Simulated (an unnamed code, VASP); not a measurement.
One calculation of Hg2H3F, two programs

```xyz
6
Lattice="4.1955 0.0000 0.0000 0.0000 4.1955 0.0000 0.0000 0.0000 7.6264" Properties=species:S:1:pos:R:3 pbc="T T T"
Hg    0.0000    0.0000    0.0775
Hg    2.0977    2.0977    1.7769
H     2.0977    2.0977    5.0361
H     2.0977    2.0977    5.7885
H     0.0000    0.0000    5.0912
F     0.0000    0.0000    4.1482
```

Alike in both runs: functional PBE; k mesh 6 × 6 × 4; occupations gaussian, width 0.02 eV; no spin polarisation.

The unnamed code relaxed the structure, and its values are those at the end. VASP's run is a single point on that final structure, the one shown.

```csv
,VASP,unnamed code
version,VASP 6.6.1,unnamed code
potentials or method,"VASP PAW PBE potentials, release 64 (Hg_sv_GW, H, F)","scalar-relativistic, plane waves, PAW"
plane-wave cutoff (eV),700,420
valence electrons in the cell,50,50
```

|  | VASP | unnamed code | unnamed code less VASP |
| --- | --- | --- | --- |
| gap on the k mesh at the Fermi level (eV) | 2.56 | 2.55 | -0.014 |
| least direct gap on the mesh (eV) | 2.71 | 2.70 | -0.012 |
| pressure (GPa) | -0.1 | 0.0 | +0.07 |
| rms of the force components (eV/Å) | 0.092 | 0.001 | -0.0913 |

The functional is the same, so the differences come from potentials, cutoffs and numerics.

Spin-orbit coupling is off throughout.

How long it took:

|  | unnamed code | VASP |
| --- | --- | --- |
| wall time | 17 s | not given |
| run on | 1 thread | 1 core |
| processor | Intel Xeon Platinum 8488C (Sapphire Rapids) | Intel Xeon Platinum 8375C (Ice Lake) |
| launch command | `dft run input.yaml --threads 1 --pin off --max-ram 2560MiB --backend cpu --events-out ev --progress --plain --runs-dir out` | `mpirun -np 1 vasp_std > vasp.out` |

Each run was timed once on a host shared with other jobs, which can slow it. The unnamed code's time covers its whole relaxation, of 2 steps. The unnamed code was a development build. These times show the scale of the cost.
